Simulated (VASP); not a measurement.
# InGaN2 (R3m) in VASP: further runs

InGaN2 is run at these levels: PBE, LDA; tasks: single point.

All numbers are computed with VASP 6.6.1; they aren't measurements. Logs are shortened: lines on timing, memory, paths and dates and some standing lists are left out, and cuts for length are marked.

### Step 1. The cell of the first run

It takes space group R3m (No. 160, trigonal). Conventional cell: a = 3.354 Å, b = 3.354 Å, c = 16.571 Å, α = 90.00°, β = 90.00°, γ = 120.00°. Within 2.5 Å of Ga (site symmetry 3m) lie 4 N at 1.92 to 2.03 Å. Within 2.8 Å of In (site symmetry 3m) lie 4 N at 2.11 to 2.17 Å. Within 2.7 Å of N (site symmetry 3m) lie 3 Ga at 2.03 Å and 1 In at 2.17 Å. N (site symmetry 3m) has 1 Ga at 1.92 Å and 3 In at 2.11 Å within 2.5 Å.

### Step 2. Single point, PBE

Input file INCAR:

```
SYSTEM = InGaN2
PREC = Accurate
ENCUT = 600
EDIFF = 1E-6
ISMEAR = 0
SIGMA = 0.01
LREAL = .False.
LASPH = .True.
NELM = 120
ALGO = Normal
ISIF = 2
LWAVE = .False.
LCHARG = .False.
GGA = PE
NBANDS = 26
GGA_COMPAT = .False.
```

Input file KPOINTS:

```
Automatic mesh
0
Gamma
  6 6 6
  0.5 0.5 0.5
```

Input file POSCAR:

```
InGaN2
1.0
    1.6771431268      0.9682990357      5.5235297027
   -1.6771431268      0.9682990357      5.5235297027
    0.0000000000     -1.9365980714      5.5235297027
Ga In N
1 1 2
Direct
    0.9989676314     -0.0010323686     -0.0010323686
    0.4994718088      0.4994718088      0.4994718088
    0.3684123773      0.3684123773      0.3684123773
    0.8831481825      0.8831481825      0.8831481825
```

Potentials or basis: VASP PAW PBE potentials, release 64 (Ga_d, In_d, N).

Run with:

```sh
> cat potpaw_PBE.64/Ga_d/POTCAR potpaw_PBE.64/In_d/POTCAR potpaw_PBE.64/N/POTCAR > POTCAR
> mpirun -np 1 vasp_std > vasp.out
```

OUTCAR:

```text
SYSTEM = InGaN2
   PREC = Accurate
   ENCUT = 600
   EDIFF = 1E-6
   ISMEAR = 0
   LREAL = .False.
   LASPH = .True.
   NELM = 120
   ISIF = 2
   GGA = PE

 ion  position               nearest neighbor table
   1  0.999  0.999  0.999-   4 1.92   3 2.03   3 2.03   3 2.03   2 3.37   2 3.37   2 3.37   2 3.38
                             2 3.38   2 3.38
   2  0.499  0.499  0.499-   4 2.11   4 2.11   4 2.11   3 2.17   1 3.37   1 3.37   1 3.37   1 3.38
                             1 3.38   1 3.38
   3  0.368  0.368  0.368-   1 2.03   1 2.03   1 2.03   2 2.17
   4  0.883  0.883  0.883-   1 1.92   2 2.11   2 2.11   2 2.11

  LATTYP: Found a trigonal (rhomboedric) cell.
 ALAT       =     5.8531865225
 COS(alpha) =     0.8357953236

  Lattice vectors:

 A1 = (   1.6771431268,   0.9682990357,   5.5235297027)
 A2 = (  -1.6771431268,   0.9682990357,   5.5235297027)
 A3 = (   0.0000000000,  -1.9365980714,   5.5235297027)

Analysis of symmetry for initial positions (statically):
=====================================================================
 Subroutine PRICEL returns:
 Original cell was already a primitive cell.

 Routine SETGRP: Setting up the symmetry group for a
 trigonal (rhombohedral) supercell.

 Subroutine GETGRP returns: Found  6 space group operations
 (whereof  6 operations were pure point group operations)
 out of a pool of 12 trial point group operations.

The static configuration has the point symmetry C_3v.

Analysis of symmetry for dynamics (positions and initial velocities):
=====================================================================
 Subroutine PRICEL returns:
 Original cell was already a primitive cell.

 Routine SETGRP: Setting up the symmetry group for a
 trigonal (rhombohedral) supercell.

 Subroutine GETGRP returns: Found  6 space group operations
 (whereof  6 operations were pure point group operations)
 out of a pool of 12 trial point group operations.

The dynamic configuration has the point symmetry C_3v.

 Subroutine INISYM returns: Found  6 space group operations
 (whereof  6 operations are pure point group operations),
 and found     1 'primitive' translations

----------------------------------------------------------------------------------------

                                     Primitive cell

  volume of cell :      53.8205

  direct lattice vectors                    reciprocal lattice vectors
     1.677143127  0.968299036  5.523529703     0.298126017  0.172123136  0.060347885
    -1.677143127  0.968299036  5.523529703    -0.298126017  0.172123136  0.060347885
     0.000000000 -1.936598071  5.523529703     0.000000000 -0.344246272  0.060347885

  length of vectors
     5.853186522  5.853186522  5.853186522     0.349495870  0.349495870  0.349495870

  position of ions in fractional coordinates (direct lattice)
     0.998967631  0.998967631  0.998967631
     0.499471809  0.499471809  0.499471809
     0.368412377  0.368412377  0.368412377
     0.883148183  0.883148183  0.883148183

  ion indices of the primitive-cell ions
   primitive index   ion index
                 1           1
                 2           2
                 3           3
                 4           4

----------------------------------------------------------------------------------------

 KPOINTS: Automatic mesh

Automatic generation of k-mesh.
 Grid dimensions read from file:
 generate k-points for:    6    6    6

 Generating k-lattice:

  Cartesian coordinates                     Fractional coordinates (reciprocal lattice)
     0.049687669  0.028687189  0.010057981     0.166666667  0.000000000  0.000000000
    -0.049687669  0.028687189  0.010057981     0.000000000  0.166666667  0.000000000
     0.000000000 -0.057374379  0.010057981     0.000000000  0.000000000  0.166666667

  Length of vectors
     0.058249312  0.058249312  0.058249312

  Shift w.r.t. Gamma in fractional coordinates (k-lattice)
     0.500000000  0.500000000  0.500000000

 Subroutine IBZKPT returns following result:
 ===========================================

 Found     28 irreducible k-points:

 Following reciprocal coordinates:
            Coordinates               Weight
  0.083333  0.083333  0.083333      2.000000
  0.250000  0.083333  0.083333      6.000000
  0.416667  0.083333  0.083333      6.000000
 -0.416667  0.083333  0.083333      6.000000
 -0.250000  0.083333  0.083333      6.000000
 -0.083333  0.083333  0.083333      6.000000
[... 16 lines left out ...]
  0.416667  0.416667  0.250000      6.000000
 -0.416667  0.416667  0.250000     12.000000
 [... further k-points ...]
   k-points           NKPTS =     28   k-points in BZ     NKDIM =     28   number of bands    NBANDS=     26
   number of dos      NEDOS =    301   number of ions     NIONS =      4
   total plane-waves  NPLWV = 110592
   dimension x,y,z NGX =    48 NGY =   48 NGZ =   48
   dimension x,y,z NGXF=    96 NGYF=   96 NGZF=   96
   ions per type =               1   1   2
   NGX,Y,Z   is equivalent  to a cutoff of  13.63, 13.63, 13.63 a.u.
   NGXF,Y,Z  is equivalent  to a cutoff of  27.27, 27.27, 27.27 a.u.
 SYSTEM =  InGaN2
   PREC   = accura    normal or accurate (medium, high low for compatibility)
   ISTART =      0    job   : 0-new  1-cont  2-samecut
   ICHARG =      2    charge: 1-file 2-atom 10-const
   ISPIN  =      1    spin polarized calculation?
   LNONCOLLINEAR =      F non collinear calculations
   LSORBIT =      F    spin-orbit coupling
   LASPH  =      T    aspherical Exc in radial PAW
   ENCUT  =  600.0 eV  44.10 Ry    6.64 a.u.  11.69 11.69 11.69*2*pi/ulx,y,z
   NELM   =    120;   NELMIN=  2; NELMDL= -5     # of ELM steps
   EDIFF  = 0.1E-05   stopping-criterion for ELM
   LREAL  =      F    real-space projection
   EDIFFG = 0.1E-04   stopping-criterion for IOM
   NSW    =      0    number of steps for IOM
   IBRION =     -1    ionic relax: 0-MD 1-quasi-New 2-CG
   NFREE  =      0    steps in history (QN), initial steepest desc. (CG)
   ISIF   =      2    stress and relaxation
   ISYM   =      2    0-nonsym 1-usesym 2-fastsym
   POTIM  = 0.5000    time-step for ionic-motion
   TEBEG  =    0.0;   TEEND  =   0.0 temperature during run
   PSTRESS=    0.0 pullay stress
   NELECT =      36.0000    total number of electrons
   NUPDOWN=      -1.0000    fix difference up-down
   EMIN   =  10.00;   EMAX   =-10.00  energy-range for DOS
   EFERMI =   0.00;   METHOD = LEGACY
   ISMEAR =     0;   SIGMA  =   0.01  broadening in eV -4-tet -1-fermi 0-gaus
   EFERMI_NEDOS =   21; number of points for ismear=-14 and -15
   IALGO  =     38    algorithm
   IMIX   =      4    mixing-type and parameters
     AMIX     =   0.40;   BMIX     =  1.00
     AMIX_MAG =   1.60;   BMIX_MAG =  1.00
  volume/ion in A,a.u.               =      13.46        90.80
  Fermi-wavevector in a.u.,A,eV,Ry     =   1.431726  2.705569 27.889744  2.049838
  Thomas-Fermi vector in A             =   2.551431
   LORBIT       =      0    0 simple, 1 ext, 2 COOP (PROOUT), +10 PAW based schemes
   GGA     = PE    functional components
   LHFCALC =     F    Hartree Fock is set to
   AEXX    =    0.0000 exact exchange contribution
   IVDW    =     0    specifies the selected vdW correction
   LEPSILON=     F    determine dielectric tensor
   LRPA    =     F    only Hartree local field effects (RPA)
 non-spin polarized calculation
 Gauss-broadening in eV      SIGMA  =   0.01
  energy-cutoff  :      600.00
  volume of cell :       53.82
 maximum number of plane-waves:      1819
   NGX = 23   NGY = 23   NGZ = 23

 number of electron      36.0000000 magnetization

 Free energy of the ion-electron system (eV)
  ---------------------------------------------------
  ext. energy  EPLUGINS =         0.00000000
  ---------------------------------------------------
  free energy    TOTEN  =       -22.51259465 eV

  energy without entropy =      -22.51259465  energy(sigma->0) =      -22.51259465

 E-fermi :   6.1897     XC(G=0): -11.1422

 val. band max:        6.1393517770   @ k =   0.0833   0.0833   0.0833
 cond. band min:       6.7088511274   @ k =   0.0833   0.0833   0.0833
 fundamental gap:      0.5694993504
 Fermi energy:         6.1897096895

 k-point     1 :       0.0833    0.0833    0.0833
  band No.  band energies     occupation
      1      -9.1710      2.00000
      2      -8.8450      2.00000
      3      -7.5278      2.00000
      4      -7.5278      2.00000
      5      -7.4857      2.00000
      6      -7.3890      2.00000
[... 18 lines left out ...]
     25      16.6831      0.00000
     26      16.6831      0.00000

 k-point     2 :       0.2500    0.0833    0.0833
  band No.  band energies     occupation
      1      -9.0600      2.00000
      2      -8.8038      2.00000
      3      -7.4904      2.00000
      4      -7.4806      2.00000
      5      -7.4161      2.00000
      6      -7.3593      2.00000
[... 18 lines left out ...]
     25      16.5759      0.00000
     26      16.9530      0.00000

 k-point     3 :       0.4167    0.0833    0.0833
  band No.  band energies     occupation
      1      -9.0225      2.00000
      2      -8.6905      2.00000
      3      -7.4660      2.00000
      4      -7.4281      2.00000
      5      -7.4004      2.00000
      6      -7.3241      2.00000
[... 18 lines left out ...]
     25      16.7269      0.00000
     26      17.3367      0.00000

 k-point     4 :      -0.4167    0.0833    0.0833
  band No.  band energies     occupation
      1      -9.0524      2.00000
      2      -8.6491      2.00000
      3      -7.4667      2.00000
      4      -7.4126      2.00000
      5      -7.4108      2.00000
      6      -7.3034      2.00000
[... 18 lines left out ...]
     25      16.6897      0.00000
     26      17.6653      0.00000
[... 496 lines left out ...]
      1      -9.0663      2.00000
      2      -8.6572      2.00000
      3      -7.4671      2.00000
      4      -7.4302      2.00000
      5      -7.4162      2.00000
      6      -7.3049      2.00000
[... 18 lines left out ...]
     25      16.4812      0.00000
     26      18.1709      0.00000

 k-point    23 :       0.4167    0.4167    0.2500
  band No.  band energies     occupation
      1      -9.0298      2.00000
      2      -8.7695      2.00000
      3      -7.4880      2.00000
      4      -7.4841      2.00000
      5      -7.3637      2.00000
      6      -7.3542      2.00000
[... 18 lines left out ...]
     25      16.0840      0.00000
     26      17.0725      0.00000

 k-point    24 :      -0.4167    0.4167    0.2500
  band No.  band energies     occupation
      1      -9.0186      2.00000
      2      -8.6993      2.00000
      3      -7.4555      2.00000
      4      -7.4415      2.00000
      5      -7.3885      2.00000
      6      -7.3432      2.00000
[... 18 lines left out ...]
     25      16.7209      0.00000
     26      17.2961      0.00000

 [... further k-points ...]

------------------------ aborting loop because EDIFF is reached ----------------------------------------

  FORCE on cell =-STRESS in cart. coord.  units (eV):
  Direction    XX          YY          ZZ          XY          YZ          ZX
  --------------------------------------------------------------------------------------
  -------------------------------------------------------------------------------------
  Total        1.6486374      1.6486374      1.6466751      0.0000000      0.0000000      0.0000000
  in kB       49.0781472     49.0781472     49.0197324      0.0000000      0.0000000      0.0000000
  external PRESSURE =      49.0586756 kB  Pullay stress =       0.0000000 kB

 VOLUME and BASIS-vectors are now :
 -----------------------------------------------------------------------------
  energy-cutoff  :      600.00
  volume of cell :       53.82
      direct lattice vectors                 reciprocal lattice vectors
     1.677143127  0.968299036  5.523529703     0.298126017  0.172123136  0.060347885
    -1.677143127  0.968299036  5.523529703    -0.298126017  0.172123136  0.060347885
     0.000000000 -1.936598071  5.523529703     0.000000000 -0.344246272  0.060347885

 POSITION                                       TOTAL-FORCE (eV/Angst)
 -----------------------------------------------------------------------------------
      0.00000      0.00000     16.55348         0.000000      0.000000      0.089755
      0.00000      0.00000      8.27654         0.000000      0.000000     -0.071658
      0.00000      0.00000      6.10481         0.000000      0.000000      0.010878
      0.00000      0.00000     14.63429         0.000000      0.000000     -0.028975
 -----------------------------------------------------------------------------------
    total drift:                               -0.000000     -0.000000     -0.000371

  FREE ENERGIE OF THE ION-ELECTRON SYSTEM (eV)
  ---------------------------------------------------
  free  energy   TOTEN  =       -22.5125946495 eV

  energy  without entropy=      -22.5125946495  energy(sigma->0) =      -22.51259465
```

It took 100 s on 1 thread of Intel Xeon (Emerald Rapids), shared host; peak memory 0.35 GiB.

What came out:

- Free energy: -22.5126 eV
- Pressure: 4.9 GPa
- Largest force: 0.090 eV/Å
- Band gap on the k mesh: 0.57 eV

Forces on the atoms (eV/Å):
```
Ga   0.000  0.000  0.090
In   0.000  0.000 -0.072
N    0.000  0.000  0.011
N    0.000  0.000 -0.029
```

Levels at points of the mesh, in eV from the valence-band top:
```tsv
k point	band 16	band 17	band 18	band 19	band 20	band 21
(0.08, 0.08, 0.08)	-0.65	0.00	0.00	0.57	3.64	7.19
```

Caveat: the cell stands under pressure; semilocal functionals underestimate gaps, and a narrow one can read as zero; spin-orbit coupling is left out, which moves the levels of the heavy elements; a shifted mesh leaves out Γ, where band edges can lie. A k mesh can miss the band edges.

### Step 3. Single point, LDA

Input file INCAR:

```
  PREC = Accurate
  ENCUT = 600
  EDIFF = 1E-6
  ISMEAR = 0
  SIGMA = 0.01
  LREAL = False
  LASPH = True
  NELM = 120
  ALGO = Normal
  ISIF = 2
  LWAVE = False
  LCHARG = False
  GGA = CA
  NBANDS = 26
  GGA_COMPAT = False
```

Input file KPOINTS:

```
regular mesh
0
Gamma
  6 6 6
```

POSCAR is that of step 2.

Potentials or basis: VASP PAW LDA potentials, release 64 (Ga_d, In_d, N).

Run with:

```sh
> cat potpaw_LDA.64/Ga_d/POTCAR potpaw_LDA.64/In_d/POTCAR potpaw_LDA.64/N/POTCAR > POTCAR
> mpirun -np 1 vasp_std > vasp.out
```

Run time: 2 min. Hardware: 1 thread of Intel Xeon (Emerald Rapids), shared host; peak memory 0.3 GiB.

The run converged. Its results:

```
Free energy            : -25.9613 eV
Pressure               : -4.6 GPa
Largest force          : 0.084 eV/Å
Band gap on the k mesh : 0.22 eV
```

Forces in eV/Å, atoms in the order of the input:
```
Ga   0.000  0.000 -0.001
In   0.000  0.000  0.037
N    0.000  0.000  0.048
N    0.000  0.000 -0.084
```

Stress tensor (GPa, compression positive):
```
-4.51  0.00  0.00
 0.00 -4.51  0.00
 0.00  0.00 -4.72
```

Levels at points of the mesh, in eV from the valence-band top:
```tsv
k point	band 15	band 16	band 17	band 18	band 19	band 20	band 21	band 22
(0.00, 0.00, 0.00)	-1.19	-0.29	0.00	0.00	0.22	3.54	7.08	8.97
(0.50, 0.00, 0.00)	-3.23	-2.85	-2.20	-1.50	4.08	4.85	5.99	6.92
(0.50, 0.50, 0.00)	-2.69	-2.68	-1.09	-0.89	2.73	3.47	5.78	7.47
(0.50, 0.50, 0.50)	-0.98	-0.98	-0.27	-0.27	2.40	3.02	6.56	8.75
```

Caveat: the cell stands under tension; semilocal functionals underestimate gaps, and a narrow one can read as zero; spin-orbit coupling is left out, which moves the levels of the heavy elements.
